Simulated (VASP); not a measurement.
# WSe2 (Fm-3m) in VASP: a series of runs

The runs below take WSe2 through single point, with PBE.

Everything below comes from runs of VASP 6.6.1. Logs are shortened: lines on timing, memory, paths and dates and some standing lists are left out, and cuts for length are marked.

**1. The cell of the first run**

It takes space group Fm-3m (No. 225, cubic). Conventional cell: a = 6.185 Å, b = 6.185 Å, c = 6.185 Å, α = 90.00°, β = 90.00°, γ = 90.00°. Within 3.5 Å of W (site symmetry m-3m) lie 8 Se at 2.68 Å. Se (site symmetry -43m) has 4 W at 2.68 Å and 6 Se at 3.09 Å within 3.5 Å.

**2. Single point, PBE**

INCAR reads:

```
SYSTEM = WSe2
PREC     = Accurate       ! precision mode
ENCUT    = 500            ! plane-wave cutoff, eV
EDIFF    = 1E-6           ! SCF threshold, eV
ISMEAR   = 0              ! smearing method
SIGMA    = 0.2            ! smearing width, eV
LREAL    = .FALSE.        ! projectors in reciprocal space
LASPH    = .TRUE.         ! aspherical terms in the spheres
NELM     = 120            ! most SCF steps
ALGO     = Normal         ! electronic algorithm
ISIF     = 2              ! what is computed and relaxed
LWAVE    = .FALSE.        ! write WAVECAR
LCHARG   = .TRUE.         ! write CHGCAR
GGA      = PE             ! functional
LELF     = .TRUE.         ! ELF
LVHAR    = .TRUE.       
NBANDS   = 20             ! bands
GGA_COMPAT= .FALSE.
```

KPOINTS reads:

```
regular mesh
0
G
  6 6 6
  0 0 0
```

POSCAR reads:

```
WSe2
1.0
    0.0000000000      3.0924832564      3.0924832564
    3.0924832564      0.0000000000      3.0924832564
    3.0924832564      3.0924832564      0.0000000000
W Se
1 2
Direct
    0.0000000000      0.0000000000      0.0000000000
    0.2500000000      0.2500000000      0.2500000000
    0.7500000000      0.7500000000      0.7500000000
```

Potentials or basis: VASP PAW PBE potentials, release 64 (W_sv, Se).

Run with:

```sh
$ cat potpaw_PBE.64/W_sv/POTCAR potpaw_PBE.64/Se/POTCAR > POTCAR
$ mpirun -np 1 vasp_std > vasp.out
```

OUTCAR:

```text
SYSTEM = WSe2
   PREC = Accurate
   ENCUT = 500
   EDIFF = 1E-6
   ISMEAR = 0
   LREAL = .FALSE.
   LASPH = .TRUE.
   NELM = 120
   ISIF = 2
   GGA = PE

 ion  position               nearest neighbor table
   1  0.000  0.000  0.000-   2 2.68   3 2.68   3 2.68   3 2.68   3 2.68   2 2.68   2 2.68   2 2.68

   2  0.250  0.250  0.250-   1 2.68   1 2.68   1 2.68   1 2.68
   3  0.750  0.750  0.750-   1 2.68   1 2.68   1 2.68   1 2.68

  LATTYP: Found a face centered cubic cell.
 ALAT       =     6.1849665128

  Lattice vectors:

 A1 = (   0.0000000000,   3.0924832564,   3.0924832564)
 A2 = (   3.0924832564,   0.0000000000,   3.0924832564)
 A3 = (   3.0924832564,   3.0924832564,   0.0000000000)

Analysis of symmetry for initial positions (statically):
=====================================================================
 Subroutine PRICEL returns:
 Original cell was already a primitive cell.

 Routine SETGRP: Setting up the symmetry group for a
 face centered cubic supercell.

 Subroutine GETGRP returns: Found 48 space group operations
 (whereof 48 operations were pure point group operations)
 out of a pool of 48 trial point group operations.

The static configuration has the point symmetry O_h .

Analysis of symmetry for dynamics (positions and initial velocities):
=====================================================================
 Subroutine PRICEL returns:
 Original cell was already a primitive cell.

 Routine SETGRP: Setting up the symmetry group for a
 face centered cubic supercell.

 Subroutine GETGRP returns: Found 48 space group operations
 (whereof 48 operations were pure point group operations)
 out of a pool of 48 trial point group operations.

The dynamic configuration has the point symmetry O_h .

 Subroutine INISYM returns: Found 48 space group operations
 (whereof 48 operations are pure point group operations),
 and found     1 'primitive' translations

----------------------------------------------------------------------------------------

                                     Primitive cell

  volume of cell :      59.1496

  direct lattice vectors                    reciprocal lattice vectors
     0.000000000  3.092483256  3.092483256    -0.161682363  0.161682363  0.161682363
[... 73 lines left out ...]
   ISPIN  =      1    spin polarized calculation?
   LNONCOLLINEAR =      F non collinear calculations
   LSORBIT =      F    spin-orbit coupling
   LASPH  =      T    aspherical Exc in radial PAW
   ENCUT  =  500.0 eV  36.75 Ry    6.06 a.u.   7.97  7.97  7.97*2*pi/ulx,y,z
   NELM   =    120;   NELMIN=  2; NELMDL= -5     # of ELM steps
   EDIFF  = 0.1E-05   stopping-criterion for ELM
   LREAL  =      F    real-space projection
   EDIFFG = 0.1E-04   stopping-criterion for IOM
   NSW    =      0    number of steps for IOM
   IBRION =     -1    ionic relax: 0-MD 1-quasi-New 2-CG
   NFREE  =      0    steps in history (QN), initial steepest desc. (CG)
   ISIF   =      2    stress and relaxation
   ISYM   =      2    0-nonsym 1-usesym 2-fastsym
   POTIM  = 0.5000    time-step for ionic-motion
   TEBEG  =    0.0;   TEEND  =   0.0 temperature during run
   PSTRESS=    0.0 pullay stress
   NELECT =      26.0000    total number of electrons
   NUPDOWN=      -1.0000    fix difference up-down
   EMIN   =  10.00;   EMAX   =-10.00  energy-range for DOS
   EFERMI =   0.00;   METHOD = LEGACY
   ISMEAR =     0;   SIGMA  =   0.20  broadening in eV -4-tet -1-fermi 0-gaus
   EFERMI_NEDOS =   21; number of points for ismear=-14 and -15
   IALGO  =     38    algorithm
   IMIX   =      4    mixing-type and parameters
     AMIX     =   0.40;   BMIX     =  1.00
     AMIX_MAG =   1.60;   BMIX_MAG =  1.00
  volume/ion in A,a.u.               =      19.72       133.05
  Fermi-wavevector in a.u.,A,eV,Ry     =   1.244749  2.352235 21.080881  1.549401
  Thomas-Fermi vector in A             =   2.379002
   LORBIT       =      0    0 simple, 1 ext, 2 COOP (PROOUT), +10 PAW based schemes
   GGA     = PE    functional components
   LHFCALC =     F    Hartree Fock is set to
   AEXX    =    0.0000 exact exchange contribution
   IVDW    =     0    specifies the selected vdW correction
   LEPSILON=     F    determine dielectric tensor
   LRPA    =     F    only Hartree local field effects (RPA)
 non-spin polarized calculation
 Gauss-broadening in eV      SIGMA  =   0.20
  energy-cutoff  :      500.00
  volume of cell :       59.15
 maximum number of plane-waves:      1524
   NGX = 15   NGY = 15   NGZ = 15

 number of electron      26.0000000 magnetization

 Free energy of the ion-electron system (eV)
  ---------------------------------------------------
  ext. energy  EPLUGINS =         0.00000000
  ---------------------------------------------------
  free energy    TOTEN  =       -19.24453810 eV

  energy without entropy =      -19.15916854  energy(sigma->0) =      -19.20185332

 E-fermi :   6.7982     XC(G=0): -10.9868

 val. band max:        6.7906651642   @ k =   0.1667   0.1667   0.0000
 cond. band min:       6.8221347663   @ k =   0.3333   0.0000   0.0000
 fundamental gap:      0.0314696022
 Fermi energy:         6.7981859340

 k-point     1 :       0.0000    0.0000    0.0000
  band No.  band energies     occupation
      1     -67.3717      2.00000
      2     -31.5716      2.00000
      3     -31.5716      2.00000
      4     -31.5716      2.00000
      5      -8.8196      2.00000
      6      -4.5688      2.00000
[... 357 lines left out ...]
     19      14.0094      0.00000
     20      14.8471      0.00000

------------------------ aborting loop because EDIFF is reached ----------------------------------------

  FORCE on cell =-STRESS in cart. coord.  units (eV):
  Direction    XX          YY          ZZ          XY          YZ          ZX
  --------------------------------------------------------------------------------------
  -------------------------------------------------------------------------------------
  Total        0.6793564      0.6793564      0.6793564      0.0000000     -0.0000000     -0.0000000
  in kB       18.4016249     18.4016249     18.4016249      0.0000000     -0.0000000     -0.0000000
  external PRESSURE =      18.4016249 kB  Pullay stress =       0.0000000 kB

 VOLUME and BASIS-vectors are now :
 -----------------------------------------------------------------------------
  energy-cutoff  :      500.00
  volume of cell :       59.15
      direct lattice vectors                 reciprocal lattice vectors
     0.000000000  3.092483256  3.092483256    -0.161682363  0.161682363  0.161682363
     3.092483256  0.000000000  3.092483256     0.161682363 -0.161682363  0.161682363
     3.092483256  3.092483256  0.000000000     0.161682363  0.161682363 -0.161682363

 POSITION                                       TOTAL-FORCE (eV/Angst)
 -----------------------------------------------------------------------------------
      0.00000      0.00000      0.00000         0.000000      0.000000     -0.000000
      1.54624      1.54624      1.54624        -0.000000      0.000000     -0.000000
      4.63872      4.63872      4.63872         0.000000     -0.000000      0.000000
 -----------------------------------------------------------------------------------
    total drift:                                0.000000     -0.000000      0.000000

  FREE ENERGIE OF THE ION-ELECTRON SYSTEM (eV)
  ---------------------------------------------------
  free  energy   TOTEN  =       -19.2445381016 eV

  energy  without entropy=      -19.1591685393  energy(sigma->0) =      -19.20185332
```

OSZICAR:

```text
N       E                     dE             d eps       ncg     rms          rms(c)
DAV:   1     0.187882331724E+03    0.18788E+03   -0.12399E+04   640   0.124E+03
DAV:   2    -0.100210533697E+02   -0.19790E+03   -0.19219E+03   752   0.323E+02
DAV:   3    -0.200186416766E+02   -0.99976E+01   -0.97237E+01   788   0.650E+01
DAV:   4    -0.201659610043E+02   -0.14732E+00   -0.14693E+00   744   0.822E+00
DAV:   5    -0.201672689091E+02   -0.13079E-02   -0.13077E-02   760   0.863E-01    0.157E+01
DAV:   6    -0.195159817383E+02    0.65129E+00   -0.90643E+00   692   0.148E+01    0.552E+00
DAV:   7    -0.192918599743E+02    0.22412E+00   -0.26647E+00   696   0.689E+00    0.498E+00
DAV:   8    -0.192462069406E+02    0.45653E-01   -0.23990E-01   704   0.304E+00    0.352E-01
DAV:   9    -0.192442678979E+02    0.19390E-02   -0.11802E-02   712   0.648E-01    0.172E-01
DAV:  10    -0.192445645132E+02   -0.29662E-03   -0.14874E-03   724   0.260E-01    0.107E-01
DAV:  11    -0.192445276471E+02    0.36866E-04   -0.65526E-04   716   0.153E-01    0.297E-02
DAV:  12    -0.192445366542E+02   -0.90072E-05   -0.61310E-05   740   0.391E-02    0.330E-03
DAV:  13    -0.192445376822E+02   -0.10280E-05   -0.17660E-06   720   0.830E-03    0.142E-03
DAV:  14    -0.192445381016E+02   -0.41943E-06   -0.14538E-07   492   0.236E-03
   1 F= -.19244538E+02 E0= -.19201853E+02  d E =-.853696E-01
```

Wall time 23 s (1 thread of Intel Xeon (Emerald Rapids), shared host); peak memory 0.18 GiB.

Results:

* Free energy: -19.2445 eV
* Pressure: 1.8 GPa
* Band gap on the k mesh: zero (bands 13 and 14 overlap by 0.73 eV)

Levels at points of the mesh, in eV from the Fermi level:
| k point | band 11 | band 12 | band 13 | band 14 | band 15 | band 16 |
| --- | --- | --- | --- | --- | --- | --- |
| (0.00, 0.00, 0.00) | -0.82 | -0.42 | -0.42 | -0.42 | 4.20 | 4.34 |
| (0.50, 0.00, 0.00) | -2.97 | -2.97 | -0.38 | -0.38 | 1.55 | 4.19 |
| (0.50, 0.50, 0.00) | -2.29 | -1.18 | 0.10 | 1.31 | 1.65 | 3.78 |

Caveat: the structure was generated, so it needn't be the stable form of WSe2; spin-orbit coupling is left out, which moves the levels of the heavy elements.

**3. Single point, PBE**

INCAR reads:

```
PREC = Accurate ; ENCUT = 500
EDIFF = 1E-6 ; ISMEAR = -1
SIGMA = 0.05 ; LREAL = False
LASPH = True ; NELM = 120
ALGO = Normal ; ISIF = 2
LWAVE = False ; LCHARG = False
GGA = PE ; NBANDS = 20
GGA_COMPAT = False
```

KPOINTS reads:

```
regular mesh
0
Gamma
  6 6 6
```

POSCAR is that of step 2.

Potentials or basis: VASP PAW PBE potentials, release 64 (W_sv, Se).

Run with:

```sh
$ cat potpaw_PBE.64/W_sv/POTCAR potpaw_PBE.64/Se/POTCAR > POTCAR
$ mpirun -np 1 vasp_std > vasp.out
```

Run time: 12 s. Hardware: 1 thread of Intel Xeon 8481C, shared host; peak memory 0.18 GiB.

The run converged. Its results:

```yaml
Free_energy: -19.2194 eV
Pressure: 1.8 GPa
Band_gap_on_the_k_mesh: zero (bands 13 and 14 overlap by 0.73 eV)
```

Levels at points of the mesh, in eV from the Fermi level:
```tsv
k point	band 11	band 12	band 13	band 14	band 15	band 16
(0.00, 0.00, 0.00)	-0.82	-0.41	-0.41	-0.41	4.21	4.34
(0.50, 0.00, 0.00)	-2.96	-2.96	-0.38	-0.38	1.55	4.20
(0.50, 0.50, 0.00)	-2.28	-1.18	0.10	1.32	1.65	3.78
```

Caveat: the structure was generated, so it needn't be the stable form of WSe2; spin-orbit coupling is left out, which moves the levels of the heavy elements.

**4. Single point, PBE**

INCAR reads:

```
ALGO = Normal
EDIFF = 1E-6
ENCUT = 500
GGA = PE
GGA_COMPAT = False
ISIF = 2
ISMEAR = -1
ISYM = 0
LASPH = True
LCHARG = False
LREAL = False
LWAVE = False
NBANDS = 20
NELM = 120
PREC = Accurate
SIGMA = 0.02
```

KPOINTS reads:

```
k-points
0
Gamma
  6 6 6
```

POSCAR is that of step 3.

Potentials or basis: VASP PAW PBE potentials, release 64 (W_sv, Se).

Run with:

```sh
$ cat potpaw_PBE.64/W_sv/POTCAR potpaw_PBE.64/Se/POTCAR > POTCAR
$ mpirun -np 1 vasp_std > vasp.out
```

OUTCAR:

```text
EDIFF = 1E-6
   ENCUT = 500
   GGA = PE
   ISIF = 2
   ISMEAR = -1
   ISYM = 0
   LASPH = True
   LREAL = False
   NELM = 120
   PREC = Accurate

 ion  position               nearest neighbor table
   1  0.000  0.000  0.000-   2 2.68   3 2.68   3 2.68   3 2.68   3 2.68   2 2.68   2 2.68   2 2.68

   2  0.250  0.250  0.250-   1 2.68   1 2.68   1 2.68   1 2.68
   3  0.750  0.750  0.750-   1 2.68   1 2.68   1 2.68   1 2.68

IMPORTANT INFORMATION: All symmetrisations will be switched off!
NOSYMM: (Re-)initialisation of all symmetry stuff for point group C_1.

----------------------------------------------------------------------------------------

                                     Primitive cell

  volume of cell :      59.1496

  direct lattice vectors                    reciprocal lattice vectors
     0.000000000  3.092483256  3.092483256    -0.161682363  0.161682363  0.161682363
     3.092483256  0.000000000  3.092483256     0.161682363 -0.161682363  0.161682363
     3.092483256  3.092483256  0.000000000     0.161682363  0.161682363 -0.161682363
[... 129 lines left out ...]
  free energy    TOTEN  =       -19.20359549 eV

  energy without entropy =      -19.19603363  energy(sigma->0) =      -19.19981456

 E-fermi :   6.7986     XC(G=0): -10.9864

 val. band max:        6.7846065092   @ k =   0.1667   0.0000   0.1667
 cond. band min:       6.8147486956   @ k =   0.3333   0.3333   0.3333
 fundamental gap:      0.0301421864
 Fermi energy:         6.7985789157

 k-point     1 :       0.0000    0.0000    0.0000
  band No.  band energies     occupation
      1     -67.3901      2.00000
      2     -31.5883      2.00000
      3     -31.5883      2.00000
      4     -31.5883      2.00000
      5      -8.8136      2.00000
      6      -4.5597      2.00000
[... 541 lines left out ...]
     19      13.6994      0.00000
     20      15.3490      0.00000

 [... further k-points ...]

------------------------ aborting loop because EDIFF is reached ----------------------------------------

  FORCE on cell =-STRESS in cart. coord.  units (eV):
  Direction    XX          YY          ZZ          XY          YZ          ZX
  --------------------------------------------------------------------------------------
  -------------------------------------------------------------------------------------
  Total        0.6956757      0.6956842      0.6956747     -0.0000002     -0.0000040     -0.0000134
  in kB       18.8436652     18.8438939     18.8436376     -0.0000065     -0.0001093     -0.0003622
  external PRESSURE =      18.8437322 kB  Pullay stress =       0.0000000 kB

 VOLUME and BASIS-vectors are now :
 -----------------------------------------------------------------------------
  energy-cutoff  :      500.00
  volume of cell :       59.15
      direct lattice vectors                 reciprocal lattice vectors
     0.000000000  3.092483256  3.092483256    -0.161682363  0.161682363  0.161682363
     3.092483256  0.000000000  3.092483256     0.161682363 -0.161682363  0.161682363
     3.092483256  3.092483256  0.000000000     0.161682363  0.161682363 -0.161682363

 POSITION                                       TOTAL-FORCE (eV/Angst)
 -----------------------------------------------------------------------------------
      0.00000      0.00000      0.00000         0.000000     -0.000000     -0.000000
      1.54624      1.54624      1.54624        -0.000000     -0.000000     -0.000002
      4.63872      4.63872      4.63872        -0.000000      0.000000      0.000002
 -----------------------------------------------------------------------------------
    total drift:                                0.000000     -0.000000     -0.000001

  FREE ENERGIE OF THE ION-ELECTRON SYSTEM (eV)
  ---------------------------------------------------
  free  energy   TOTEN  =       -19.2035954908 eV

  energy  without entropy=      -19.1960336325  energy(sigma->0) =      -19.19981456
```

OSZICAR:

```text
N       E                     dE             d eps       ncg     rms          rms(c)
DAV:   1     0.188996978310E+03    0.18900E+03   -0.12489E+04  4480   0.124E+03
DAV:   2    -0.102446074931E+02   -0.19924E+03   -0.19367E+03  5224   0.325E+02
DAV:   3    -0.199747887412E+02   -0.97302E+01   -0.95588E+01  5528   0.648E+01
DAV:   4    -0.201075292780E+02   -0.13274E+00   -0.13183E+00  5192   0.780E+00
DAV:   5    -0.201087943909E+02   -0.12651E-02   -0.12648E-02  5420   0.839E-01    0.157E+01
DAV:   6    -0.194887434311E+02    0.62005E+00   -0.98880E+00  4696   0.149E+01    0.559E+00
DAV:   7    -0.192602352788E+02    0.22851E+00   -0.33385E+00  4752   0.720E+00    0.511E+00
DAV:   8    -0.192039888268E+02    0.56246E-01   -0.26727E-01  5020   0.318E+00    0.364E-01
DAV:   9    -0.192034057287E+02    0.58310E-03   -0.66046E-03  5112   0.544E-01    0.216E-01
DAV:  10    -0.192035807407E+02   -0.17501E-03   -0.17331E-03  5092   0.278E-01    0.798E-02
DAV:  11    -0.192035789697E+02    0.17711E-05   -0.50931E-04  5148   0.138E-01    0.349E-02
DAV:  12    -0.192035951479E+02   -0.16178E-04   -0.43587E-05  5060   0.349E-02    0.514E-03
DAV:  13    -0.192035954908E+02   -0.34292E-06   -0.22872E-06  4964   0.695E-03
   1 F= -.19203595E+02 E0= -.19199815E+02  d E =-.756186E-02
```

stdout:

```text
POSCAR found type information on POSCAR W Se
 POSCAR found :  2 types and       3 ions
 scaLAPACK will be used
 LDA part: xc-table for (Slater+PW92), standard interpolation
 POSCAR, INCAR and KPOINTS ok, starting setup
 FFT: planning ... GRIDC
 FFT: planning ... GRID_SOFT
 FFT: planning ... GRID
 WAVECAR not read
 entering main loop
```

Wall time 52 s (1 thread of Intel Xeon (Emerald Rapids), shared host); peak memory 0.26 GiB.

Results:

```
Free energy            : -19.2036 eV
Pressure               : 1.9 GPa
Band gap on the k mesh : zero (bands 13 and 14 overlap by 0.72 eV)
```

Caveat: the structure was generated, so it needn't be the stable form of WSe2; spin-orbit coupling is left out, which moves the levels of the heavy elements.

**5. Summary**

| smearing | gap on the mesh (eV) | pressure (GPa) |
| --- | --- | --- |
| gaussian 0.2 eV | none | 1.8 |
| fermi-dirac 0.05 eV | none | 1.8 |
| fermi-dirac 0.02 eV | none | 1.9 |

Alike in all rows: task single point; level PBE; potentials or basis VASP PAW PBE potentials, release 64 (W_sv, Se); no spin polarisation; cell as given; k mesh 6 × 6 × 6; cutoff (eV) 500.

Caveats: the structure was generated, so it needn't be the stable form of WSe2; spin-orbit coupling is left out, which moves the levels of the heavy elements.

Absolute energies hang on the potentials; compare differences alone.

The gap in the log of VASP goes by the Fermi energy; the results here count the filled bands.